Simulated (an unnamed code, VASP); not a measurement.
# Two plane-wave programs on Si3As2

```
Si As
1.0
     3.03148    0.00000    0.00000
     0.00000    6.66699    0.00000
     0.00000    0.00000    8.35605
Si As
3 2
Direct
  0.00000 0.22622 0.50000
  0.00000 0.77378 0.50000
  0.50000 0.50000 0.50000
  0.00000 0.00000 0.72284
  0.00000 0.00000 0.27716
```

Alike in both runs: functional PBE; k mesh 6 × 4 × 2; occupations gaussian, width 0.1 eV; no spin polarisation.

The unnamed code relaxed the structure, and its values are those at the end. VASP's run is a single point on that final structure, the one shown.

|  | VASP | unnamed code |
| --- | --- | --- |
| version | VASP 6.6.1 | unnamed code |
| potentials or method | VASP PAW PBE potentials, release 64 (Si, As) | scalar-relativistic, plane waves, PAW |
| plane-wave cutoff (eV) | 520 | 420 |
| valence electrons in the cell | 22 | 42 |

```csv
,VASP,unnamed code,unnamed code less VASP
gap on the k mesh at the Fermi level (eV),none,none,-
pressure (GPa),0.1,0.1,-0.07
rms of the force components (eV/Å),0.015,0.005,-0.0094
```

A gap of «none» marks a metal or a gap that the smearing closes. VASP's potentials hold 22 valence electrons a cell and the unnamed code's 42, so a difference there can come from the potentials and not from the codes.

The k mesh is coarse, so the values compare programs but aren't converged.

Run times:

- unnamed code: 84 s of wall time on 1 thread of an Intel Xeon at 2.7 GHz, started by `dft run input.yaml --threads 1 --pin off --max-ram 2560MiB --backend cpu --events-out ev --progress --plain --runs-dir out`.

Each run was timed once on a host shared with other jobs, which can slow it. The unnamed code's time covers its whole relaxation, of 9 steps. The unnamed code was a development build. These times show the scale of the cost.
